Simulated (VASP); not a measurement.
BAs, 2 atoms in the cell. The structure is trigonal, space group R3m (No. 160). Conventional cell: a = 3.378 Å, b = 3.378 Å, c = 8.274 Å, α = 90.00°, β = 90.00°, γ = 120.00°. Within 2.7 Å of B (site symmetry 3m) lie 4 As at 2.00 to 2.29 Å. As (site symmetry 3m) has 4 B at 2.00 to 2.29 Å within 2.7 Å.  This cell differs from its parent crystal: all B atoms moved +0.225 Å, as atom 1 along Cartesian [1 1 1].

| Quantity | Value |
| --- | --- |
| Program | VASP 6.6.1 |
| Task | single point |
| Functional | r2SCAN |
| Potentials or basis | VASP PAW PBE potentials, release 64 (B, As) |
| Cutoff | 550 eV |
| k mesh | 10 × 10 × 10 |
| Occupations | gaussian, width 0.05 eV |
| Spin | no spin polarisation |
| Dipole correction | no |
| Further INCAR settings | ALGO = Normal; EDIFF = 1e-06; NBANDS = 11 |

Potentials or basis: VASP PAW PBE potentials, release 64 (B, As).

The run is started by

```sh
$ cat potpaw_PBE.64/B/POTCAR potpaw_PBE.64/As/POTCAR > POTCAR
$ cp INCAR.step1 INCAR
$ mpirun -np 1 vasp_std > vasp.out
$ cp INCAR.step2 INCAR
$ mpirun -np 1 vasp_std > vasp.out
```

Hardware: 1 thread of Intel(R) Xeon(R) Platinum 8375C CPU @ 2.90GHz (Ice Lake), with other jobs on the host.

Task: Estimate the wall time of this run.

Result: Run time: 100 s on 1 thread of Intel(R) Xeon(R) Platinum 8375C CPU @ 2.90GHz (Ice Lake) (shared host), peak memory 0.19 GiB. Counts: k points 116.
